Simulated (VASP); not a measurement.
# Si (Cmm2) in VASP: a series of runs

Runs on Si. Level: PBE. Tasks: single point.

Everything below comes from runs of VASP 6.6.1. Logs are shortened: lines on timing, memory, paths and dates and some standing lists are left out, and cuts for length are marked.

## (1) The cell of the first run

The structure is orthorhombic, space group Cmm2 (No. 35). The conventional cell has a = 7.735 Å, b = 7.735 Å, c = 5.470 Å, α = 90.00°, β = 90.00°, γ = 90.00°. Si (site symmetry mm2) has 4 Si at 2.14 to 2.65 Å within 2.8 Å. Si (site symmetry 2) has 4 Si at 2.37 Å within 3.1 Å. Si (site symmetry mm2) has 4 Si at 2.37 Å within 3.1 Å. Within 3.1 Å of Si (site symmetry m) lie 4 Si at 2.37 to 2.65 Å. Si (site symmetry m) has 4 Si at 2.14 to 2.37 Å within 2.8 Å.

## (2) Single point, PBE (atom 1 (Si) moved -0.450 Å along Cartesian [0 1 0])

Input file INCAR:

```
ALGO = Normal ; EDIFF = 1E-6
ENCUT = 520 ; GGA = PE
ISIF = 2 ; ISMEAR = 0
LASPH = T ; LCHARG = F
LREAL = F ; LWAVE = F
NBANDS = 26 ; NELM = 80
PREC = Accurate ; SIGMA = 0.05
```

Input file KPOINTS:

```
k-points
0
Gamma
  6 6 6
```

Input file POSCAR:

```
Si
1.0
    5.4697623842      0.0000000000      0.0000000000
    0.0000000000     -5.4697623842      0.0000000000
    0.0000000000      0.0000000000     -5.4697623842
Si
8
Direct
    0.5000000000      0.0822704842      0.0000000000
    0.0000000000      0.5000000000      0.0000000000
    0.0000000000      0.0000000000      0.5000000000
    0.5000000000      0.5000000000      0.5000000000
    0.7500000000      0.7500000000      0.7500000000
    0.2500000000      0.2500000000      0.7500000000
    0.2500000000      0.7500000000      0.2500000000
    0.7500000000      0.2500000000      0.2500000000
```

Potentials or basis: VASP PAW PBE potentials, release 64 (Si).

Command:

```bash
$ cat potpaw_PBE.64/Si/POTCAR > POTCAR
$ mpirun -np 1 vasp_std > vasp.out
```

OUTCAR:

```text
EDIFF = 1E-6
   ENCUT = 520
   GGA = PE
   ISIF = 2
   ISMEAR = 0
   LASPH = T
   LREAL = F
   NELM = 80
   PREC = Accurate

 ion  position               nearest neighbor table
   1  0.500  0.082  0.000-   6 2.14   8 2.14   7 2.65   5 2.65
   2  0.000  0.500  0.000-   5 2.37   6 2.37   7 2.37   8 2.37
   3  0.000  0.000  0.500-   5 2.37   6 2.37   7 2.37   8 2.37
   4  0.500  0.500  0.500-   5 2.37   6 2.37   7 2.37   8 2.37
   5  0.750  0.750  0.750-   2 2.37   3 2.37   4 2.37   1 2.65
   6  0.250  0.250  0.750-   1 2.14   2 2.37   3 2.37   4 2.37
   7  0.250  0.750  0.250-   2 2.37   3 2.37   4 2.37   1 2.65
   8  0.750  0.250  0.250-   1 2.14   2 2.37   3 2.37   4 2.37

  LATTYP: Found a simple cubic cell.
 ALAT       =     5.4697623842

  Lattice vectors:

 A1 = (   5.4697623842,   0.0000000000,   0.0000000000)
 A2 = (   0.0000000000,  -5.4697623842,   0.0000000000)
 A3 = (   0.0000000000,   0.0000000000,  -5.4697623842)

Analysis of symmetry for initial positions (statically):
=====================================================================
 Subroutine PRICEL returns:
 Original cell was already a primitive cell.

 Routine SETGRP: Setting up the symmetry group for a
 simple cubic supercell.

 Subroutine GETGRP returns: Found  4 space group operations
 (whereof  2 operations were pure point group operations)
 out of a pool of 48 trial point group operations.

The static configuration has the point symmetry C_2 .
 The point group associated with its full space group is C_2v.

Analysis of symmetry for dynamics (positions and initial velocities):
=====================================================================
 Subroutine PRICEL returns:
 Original cell was already a primitive cell.

 Routine SETGRP: Setting up the symmetry group for a
 simple cubic supercell.

 Subroutine GETGRP returns: Found  4 space group operations
 (whereof  2 operations were pure point group operations)
 out of a pool of 48 trial point group operations.

The dynamic configuration has the point symmetry C_2 .
 The point group associated with its full space group is C_2v.

 Subroutine INISYM returns: Found  4 space group operations
 (whereof  2 operations are pure point group operations),
 and found     1 'primitive' translations

----------------------------------------------------------------------------------------

                                     Primitive cell

  volume of cell :     163.6460

  direct lattice vectors                    reciprocal lattice vectors
     5.469762384  0.000000000  0.000000000     0.182823298  0.000000000  0.000000000
     0.000000000 -5.469762384  0.000000000     0.000000000 -0.182823298  0.000000000
     0.000000000  0.000000000 -5.469762384     0.000000000  0.000000000 -0.182823298

  length of vectors
     5.469762384  5.469762384  5.469762384     0.182823298  0.182823298  0.182823298

  position of ions in fractional coordinates (direct lattice)
     0.500000000  0.082270484  0.000000000
     0.000000000  0.500000000  0.000000000
     0.000000000  0.000000000  0.500000000
     0.500000000  0.500000000  0.500000000
     0.750000000  0.750000000  0.750000000
     0.250000000  0.250000000  0.750000000
     0.250000000  0.750000000  0.250000000
     0.750000000  0.250000000  0.250000000

  ion indices of the primitive-cell ions
   primitive index   ion index
                 1           1
                 2           2
                 3           3
                 4           4
                 5           5
                 6           6
                 7           7
                 8           8

----------------------------------------------------------------------------------------

 KPOINTS: k-points

Automatic generation of k-mesh.
 Grid dimensions read from file:
 generate k-points for:    6    6    6

 Generating k-lattice:

  Cartesian coordinates                     Fractional coordinates (reciprocal lattice)
     0.030470550  0.000000000  0.000000000     0.166666667  0.000000000  0.000000000
     0.000000000 -0.030470550  0.000000000     0.000000000  0.166666667  0.000000000
     0.000000000  0.000000000 -0.030470550     0.000000000  0.000000000  0.166666667

  Length of vectors
     0.030470550  0.030470550  0.030470550

  Shift w.r.t. Gamma in fractional coordinates (k-lattice)
     0.000000000  0.000000000  0.000000000

 Subroutine IBZKPT returns following result:
 ===========================================

 Found     52 irreducible k-points:

 Following reciprocal coordinates:
            Coordinates               Weight
  0.000000  0.000000  0.000000      1.000000
  0.166667  0.000000  0.000000      4.000000
  0.000000  0.166667  0.000000      2.000000
  0.333333  0.000000  0.000000      4.000000
  0.000000  0.333333  0.000000      2.000000
  0.500000  0.000000  0.000000      2.000000
[... 16 lines left out ...]
  0.333333  0.000000  0.500000      4.000000
  0.500000  0.500000  0.000000      2.000000
 [... further k-points ...]
   k-points           NKPTS =     52   k-points in BZ     NKDIM =     52   number of bands    NBANDS=     26
   number of dos      NEDOS =    301   number of ions     NIONS =      8
   total plane-waves  NPLWV =  74088
   dimension x,y,z NGX =    42 NGY =   42 NGZ =   42
   dimension x,y,z NGXF=    84 NGYF=   84 NGZF=   84
   ions per type =               8
   NGX,Y,Z   is equivalent  to a cutoff of  12.77, 12.77, 12.77 a.u.
   NGXF,Y,Z  is equivalent  to a cutoff of  25.53, 25.53, 25.53 a.u.
 SYSTEM =  unknown system
   PREC   = accura    normal or accurate (medium, high low for compatibility)
   ISTART =      0    job   : 0-new  1-cont  2-samecut
   ICHARG =      2    charge: 1-file 2-atom 10-const
   ISPIN  =      1    spin polarized calculation?
   LNONCOLLINEAR =      F non collinear calculations
   LSORBIT =      F    spin-orbit coupling
   LASPH  =      T    aspherical Exc in radial PAW
   ENCUT  =  520.0 eV  38.22 Ry    6.18 a.u.  10.17 10.17 10.17*2*pi/ulx,y,z
   NELM   =     80;   NELMIN=  2; NELMDL= -5     # of ELM steps
   EDIFF  = 0.1E-05   stopping-criterion for ELM
   LREAL  =      F    real-space projection
   EDIFFG = 0.1E-04   stopping-criterion for IOM
   NSW    =      0    number of steps for IOM
   IBRION =     -1    ionic relax: 0-MD 1-quasi-New 2-CG
   NFREE  =      0    steps in history (QN), initial steepest desc. (CG)
   ISIF   =      2    stress and relaxation
   ISYM   =      2    0-nonsym 1-usesym 2-fastsym
   POTIM  = 0.5000    time-step for ionic-motion
   TEBEG  =    0.0;   TEEND  =   0.0 temperature during run
   PSTRESS=    0.0 pullay stress
   NELECT =      32.0000    total number of electrons
   NUPDOWN=      -1.0000    fix difference up-down
   EMIN   =  10.00;   EMAX   =-10.00  energy-range for DOS
   EFERMI =   0.00;   METHOD = LEGACY
   ISMEAR =     0;   SIGMA  =   0.05  broadening in eV -4-tet -1-fermi 0-gaus
   EFERMI_NEDOS =   21; number of points for ismear=-14 and -15
   IALGO  =     38    algorithm
   IMIX   =      4    mixing-type and parameters
     AMIX     =   0.40;   BMIX     =  1.00
     AMIX_MAG =   1.60;   BMIX_MAG =  1.00
  volume/ion in A,a.u.               =      20.46       138.04
  Fermi-wavevector in a.u.,A,eV,Ry     =   0.950218  1.795651 12.284882  0.902913
  Thomas-Fermi vector in A             =   2.078574
   LORBIT       =      0    0 simple, 1 ext, 2 COOP (PROOUT), +10 PAW based schemes
   GGA     = PE    functional components
   LHFCALC =     F    Hartree Fock is set to
   AEXX    =    0.0000 exact exchange contribution
   IVDW    =     0    specifies the selected vdW correction
   LEPSILON=     F    determine dielectric tensor
   LRPA    =     F    only Hartree local field effects (RPA)
 non-spin polarized calculation
 Gauss-broadening in eV      SIGMA  =   0.05
  energy-cutoff  :      520.00
  volume of cell :      163.65
 maximum number of plane-waves:      4436
 NGX is ok and might be reduce to    42

 number of electron      31.9999994 magnetization

 Free energy of the ion-electron system (eV)
  ---------------------------------------------------
  ext. energy  EPLUGINS =         0.00000000
  ---------------------------------------------------
  free energy    TOTEN  =       -42.16163881 eV

  energy without entropy =      -42.16094671  energy(sigma->0) =      -42.16129276

 E-fermi :   5.9843     XC(G=0):  -9.3319

 val. band max:        5.9803479515   @ k =   0.1667   0.0000   0.1667
 cond. band min:       6.0038866815   @ k =   0.0000   0.1667   0.0000
 fundamental gap:      0.0235387300
 Fermi energy:         5.9842603414

 k-point     1 :       0.0000    0.0000    0.0000
  band No.  band energies     occupation
      1      -6.3107      2.00000
      2      -2.8175      2.00000
      3      -2.5701      2.00000
      4      -2.1781      2.00000
      5      -2.1683      2.00000
      6      -1.8868      2.00000
[... 18 lines left out ...]
     25       8.5072      0.00000
     26       8.6347      0.00000

 k-point     2 :       0.1667    0.0000    0.0000
  band No.  band energies     occupation
      1      -6.1926      2.00000
      2      -3.5147      2.00000
      3      -2.5936      2.00000
      4      -2.2050      2.00000
      5      -2.1405      2.00000
      6      -1.5784      2.00000
[... 18 lines left out ...]
     25       8.9002      0.00000
     26       9.2913      0.00000

 k-point     3 :       0.0000    0.1667    0.0000
  band No.  band energies     occupation
      1      -6.2010      2.00000
      2      -3.4598      2.00000
      3      -2.5438      2.00000
      4      -2.1958      2.00000
      5      -2.1328      2.00000
      6      -1.8424      2.00000
[... 18 lines left out ...]
     25       8.9589      0.00000
     26       9.3496      0.00000

 k-point     4 :       0.3333    0.0000    0.0000
  band No.  band energies     occupation
      1      -5.8413      2.00000
      2      -4.4674      2.00000
      3      -2.5057      2.00000
      4      -2.1466      2.00000
      5      -2.0642      2.00000
      6      -1.4938      2.00000
[... 18 lines left out ...]
     25       9.9371      0.00000
     26      10.0640      0.00000

 k-point     5 :       0.0000    0.3333    0.0000
  band No.  band energies     occupation
      1      -5.8902      2.00000
      2      -4.3434      2.00000
      3      -2.4887      2.00000
      4      -2.1339      2.00000
      5      -2.0571      2.00000
      6      -1.7455      2.00000
[... 18 lines left out ...]
     25       9.9180      0.00000
     26       9.9982      0.00000

 k-point     6 :       0.5000    0.0000    0.0000
  band No.  band energies     occupation
      1      -5.3209      2.00000
      2      -5.1978      2.00000
      3      -2.4542      2.00000
      4      -2.1153      2.00000
      5      -2.0233      2.00000
      6      -1.4571      2.00000
[... 427 lines left out ...]
 k-point    21 :       0.5000    0.3333    0.0000
  band No.  band energies     occupation
      1      -4.9977      2.00000
      2      -4.7847      2.00000
      3      -3.5706      2.00000
      4      -3.4318      2.00000
      5      -0.7172      2.00000
      6      -0.5712      2.00000
[... 18 lines left out ...]
     25      10.3067      0.00000
     26      10.4066      0.00000

 k-point    22 :       0.0000    0.5000    0.3333
  band No.  band energies     occupation
      1      -5.1722      2.00000
      2      -4.4459      2.00000
      3      -3.8924      2.00000
      4      -3.2619      2.00000
      5      -0.7754      2.00000
      6      -0.5999      2.00000
[... 18 lines left out ...]
     25      10.3402      0.00000
     26      10.6454      0.00000

 k-point    23 :       0.3333    0.0000    0.5000
  band No.  band energies     occupation
      1      -4.9322      2.00000
      2      -4.7715      2.00000
      3      -3.6958      2.00000
      4      -3.4750      2.00000
      5      -0.8748      2.00000
      6      -0.2396      2.00000
[... 18 lines left out ...]
     25      10.2005      0.00000
     26      10.5196      0.00000

 k-point    24 :       0.5000    0.5000    0.0000
  band No.  band energies     occupation
      1      -4.8182      2.00000
      2      -4.4131      2.00000
      3      -4.0972      2.00000
      4      -3.7505      2.00000
      5      -0.2517      2.00000
      6      -0.1584      2.00000
[... 18 lines left out ...]
     25      10.5866      0.00000
     26      10.6401      0.00000

 [... further k-points ...]

------------------------ aborting loop because EDIFF is reached ----------------------------------------

  FORCE on cell =-STRESS in cart. coord.  units (eV):
  Direction    XX          YY          ZZ          XY          YZ          ZX
  --------------------------------------------------------------------------------------
  -------------------------------------------------------------------------------------
  Total        2.9037786     -0.5636401      2.9037786      0.0000000      0.0000000     -4.6455114
  in kB       28.4294664     -5.5183228     28.4294664      0.0000000      0.0000000    -45.4819142
  external PRESSURE =      17.1135367 kB  Pullay stress =       0.0000000 kB

 VOLUME and BASIS-vectors are now :
 -----------------------------------------------------------------------------
  energy-cutoff  :      520.00
  volume of cell :      163.65
      direct lattice vectors                 reciprocal lattice vectors
     5.469762384  0.000000000  0.000000000     0.182823298  0.000000000  0.000000000
     0.000000000 -5.469762384  0.000000000     0.000000000 -0.182823298  0.000000000
     0.000000000  0.000000000 -5.469762384     0.000000000  0.000000000 -0.182823298

 POSITION                                       TOTAL-FORCE (eV/Angst)
 -----------------------------------------------------------------------------------
      2.73488     -0.45000      0.00000         0.000000      5.106753      0.000000
      0.00000     -2.73488      0.00000         0.000000     -0.384800      0.000000
      0.00000      0.00000     -2.73488         0.000000      0.668184      0.000000
      2.73488     -2.73488     -2.73488         0.000000     -0.384800      0.000000
      4.10232     -4.10232     -4.10232        -0.549161     -1.005425     -0.549161
      1.36744     -1.36744     -4.10232        -1.608378     -1.497244      1.608378
      1.36744     -4.10232     -1.36744         0.549161     -1.005425      0.549161
      4.10232     -1.36744     -1.36744         1.608378     -1.497244     -1.608378
 -----------------------------------------------------------------------------------
    total drift:                                0.000000      0.000019      0.000000

  FREE ENERGIE OF THE ION-ELECTRON SYSTEM (eV)
  ---------------------------------------------------
  free  energy   TOTEN  =       -42.1616388139 eV

  energy  without entropy=      -42.1609467101  energy(sigma->0) =      -42.16129276
```

Run time: 3.2 min. Hardware: 1 thread of Oxide Virtual Turin-like, shared host; peak memory 0.3 GiB.

What came out:

| Property | Result |
| --- | --- |
| Free energy | -42.1616 eV |
| Pressure | 1.7 GPa |
| Largest force | 5.107 eV/Å |
| Band gap on the k mesh | 0.02 eV (least direct gap 0.35 eV) |

Forces in eV/Å, atoms in the order of the input:
```
Si   0.000  5.107  0.000
Si   0.000 -0.385  0.000
Si   0.000  0.668  0.000
Si   0.000 -0.385  0.000
Si  -0.549 -1.005 -0.549
Si  -1.608 -1.497  1.608
Si   0.549 -1.005  0.549
Si   1.608 -1.497 -1.608
```

Caveat: the cell differs from its parent crystal (atom 1 (Si) moved -0.450 Å along Cartesian [0 1 0]); forces of over 1 eV/Å act on the atoms, so gaps and moduli don't describe the material at rest. A k mesh can miss the band edges.

(Part 1 of 2 ends here.)
